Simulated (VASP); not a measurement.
Write the native input for VASP 6.6.1 that does the following.

| Property | Result |
| --- | --- |
| Task | relaxation of cell and atoms |
| Functional | PBE |
| Potentials or basis | VASP PAW PBE potentials, release 64 (Ti_sv, Al) |
| Cutoff | 600 eV |
| k mesh | 10 × 16 × 10 |
| Occupations | gaussian, width 0.1 eV |
| Spin | no spin polarisation |
| Dipole correction | no |
| Further INCAR settings | ALGO = Fast; EDIFF = 1e-07; IBRION = 2; EDIFFG = -0.01; NSW = 100; ISIF = 3 |

The structure of TiAl lies in POSCAR:

```
TiAl
1.0
    4.6341122448      0.0000000000      0.0000000000
    0.0000000000      2.8621696039      0.0000000000
    0.0000000000      0.0000000000      4.8978079724
Ti Al
2 2
Direct
    0.2500000000      0.5000000000      0.6612433308
    0.7500000000      0.5000000000      0.3387566692
    0.7500000000      0.0000000000      0.8380590585
    0.2500000000      0.0000000000      0.1619409415
```

The input as run:

INCAR

```
SYSTEM = TiAl
ALGO = Fast
EDIFF = 1E-7
EDIFFG = -0.01
ENCUT = 600
GGA = PE
IBRION = 2
ISIF = 3
ISMEAR = 0
LASPH = .TRUE.
LCHARG = .FALSE.
LREAL = .FALSE.
LWAVE = .FALSE.
NELM = 100
NSW = 100
PREC = Accurate
SIGMA = 0.1
```

KPOINTS

```
k-points
0
G
  10 16 10
  0 0 0
```

Potentials or basis: VASP PAW PBE potentials, release 64 (Ti_sv, Al).

Launch:

```bash
$ cat potpaw_PBE.64/Ti_sv/POTCAR potpaw_PBE.64/Al/POTCAR > POTCAR
$ mpirun -np 1 vasp_std > vasp.out
```

It gave:

```yaml
Relaxed_volume: 16.22 Å³/atom
Relaxed_cell: a = 4.628 Å, b = 2.866 Å, c = 4.890 Å, α = 90.00°, β = 90.00°, γ = 90.00°
Space_group_after_relaxing_to_0.1_Å: Pmma (No. 51)
Energy_gained_by_relaxing: 0.1 meV/atom
Ionic_steps: 4
Pressure_after_relaxing: 0.0 GPa
Largest_force_after_relaxing: 0.006 eV/Å
Band_gap_on_the_k_mesh: zero (bands 15 and 16 overlap by 0.73 eV)
```

It took 37 min on 1 thread of Intel Xeon 8259CL, with other jobs on the host, peak memory 0.57 GiB.
